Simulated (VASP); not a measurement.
Runs of VASP 6.6.1 on Ga. The structure is that of space group Im-3m (No. 229), or close to it. The cells are those of the table. 

```csv
task,cell,k mesh,cutoff (eV),gap on the mesh (eV),pressure (GPa)
single point,"a = 2.924 Å, angles 109.5°, 1 atom",5 × 5 × 5,520,none,(a)
single point,"a = 2.924 Å, angles 109.5°, 1 atom",24 × 24 × 24,520,none,0.0
electric field gradients,"a = 2.953 Å, angles 109.1, 109.1, 110.3°, 1 atom",17 × 17 × 17,520,none,-1.2
single point,"a = 2.924 Å, angles 109.5°, 1 atom",17 × 17 × 17,520,none,0.1
relaxation of cell and atoms,"relaxed from a = 2.567 Å, angles 109.5°, 1 atom",17 × 17 × 17,600,none,0.0
single point,"a = 2.953 Å, angles 109.1, 109.1, 110.3°, 1 atom",17 × 17 × 17,520,none,-1.2
single point,"a = 2.925 Å, angles 108.3, 108.3, 111.9°, 1 atom",17 × 17 × 17,520,none,0.0
```

Alike in all rows: level PBE; potentials or basis VASP PAW PBE potentials, release 64 (Ga_d); no spin polarisation; smearing fermi-dirac 0.03 eV.

**Question.** Fill in the values left out.

**Answer.** (a) -1.5.

Caveats: some runs use coarse meshes.

A k mesh can miss the band edges, and the runs leave out spin-orbit coupling on Ga.

A gap of «none» marks levels without a gap at the run's occupations.

Timing: 7 timed runs behind this took 2.6 to 59 s of wall time each (median 49 s), on one MPI rank of AMD EPYC 9R45 (Zen 5). For example: PBE single point (5 runs), 2.6 to 53 s each; PBE cell relaxation, 59 s. Launch command: `mpirun -np 1 vasp_std > vasp.out`. Each time covers all that its run computed. The hosts were shared with other jobs.
